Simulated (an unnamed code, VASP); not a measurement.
Given: the input of a run of VASP 6.6.1 on Te.

File INCAR:

```
ALGO = Normal
EDIFF = 1E-6
ENCUT = 520
GGA = PE
ISIF = 2
ISMEAR = -1
LASPH = T
LCHARG = F
LREAL = F
LWAVE = F
NBANDS = 20
NELM = 100
PREC = Accurate
SIGMA = 0.05
```

Contents of KPOINTS:

```
k-points
0
Gamma
  9 6 3
```

POSCAR

```
Te
1.0
    3.1307690000      0.0000000000      0.0000000000
    0.0000000000      4.7429080000      0.0000000000
    0.0000000000      0.0000000000      8.9856130000
Te
4
Direct
    0.5000000000      0.0125320000      0.5091860000
    0.5000000000      0.9874680000      0.0091860000
    0.5000000000      0.4547290000      0.2608140000
    0.5000000000      0.5452710000      0.7608140000
```

Potentials or basis: VASP PAW PBE potentials, release 64 (Te).

The run is started by

```sh
$ cat potpaw_PBE.64/Te/POTCAR > POTCAR
$ mpirun -np 1 vasp_std > vasp.out
```

Question: Translate it to the unnamed code. Potentials there: unnamed-code PAW.

Answer: As run (the cutoff follows the program's own potentials):

Contents of input.yaml:

```yaml
crystal:
  lattice:
    - [3.130769, 0.0, 0.0]
    - [0.0, 4.742908, 0.0]
    - [0.0, 0.0, 8.985613]
  atoms:
    - { symbol: Te, position: [0.5, 0.012532, 0.509186] }
    - { symbol: Te, position: [0.5, 0.987468, 0.009186] }
    - { symbol: Te, position: [0.5, 0.454729, 0.260814] }
    - { symbol: Te, position: [0.5, 0.545271, 0.760814] }
hamiltonian:
  xc: pbe
  pseudopotentials: { kind: paw }
kpoints:
  mp_grid: { grid: [9, 6, 3] }
scf:
  occupations: { method: fermi_dirac, width: 0.05 }
output:
  forces: true
  stress: true
  eigenvalues: true
```

Potentials or basis: unnamed-code PAW.

The run is started by

```sh
$ dft run input.yaml --threads 2 --pin off --max-ram 5120MiB --backend cpu --events-out ev --progress --plain --runs-dir out
```

Both were run:

|  | VASP | unnamed code | unnamed code less VASP |
| --- | --- | --- | --- |
| gap on the k mesh at the Fermi level (eV) | none | none | - |
| pressure (GPa) | 0.0 | 0.1 | +0.03 |
| traceless stress, the component that is largest in VASP (GPa) | -0.49 | -0.50 | -0.005 |
| rms of the force components (eV/Å) | 0.024 | 0.024 | +0.0003 |

Atom by atom the forces differ by 0.001 eV/Å (rms over components). A gap of «none» marks a metal or a gap that the smearing closes. The functional is the same, so the differences come from potentials, cutoffs and numerics. VASP's potentials hold 24 valence electrons a cell and the unnamed code's 64, so a difference there can come from the potentials and not from the codes.

Neither program's run includes spin-orbit coupling.

How long it took:

|  | VASP | unnamed code |
| --- | --- | --- |
| wall time | not given | 8.1 s |
| run on | 1 core | 2 threads |
| processor | Intel Xeon 8259CL | Arm Neoverse V1 |
| launch command | `mpirun -np 1 vasp_std > vasp.out` | `dft run input.yaml --threads 2 --pin off --max-ram 5120MiB --backend cpu --events-out ev --progress --plain --runs-dir out` |

Each time is that of a single run on a shared host, so it is rough. A time includes anything else that the run computed. The unnamed code was a development build. These times show the scale of the cost.
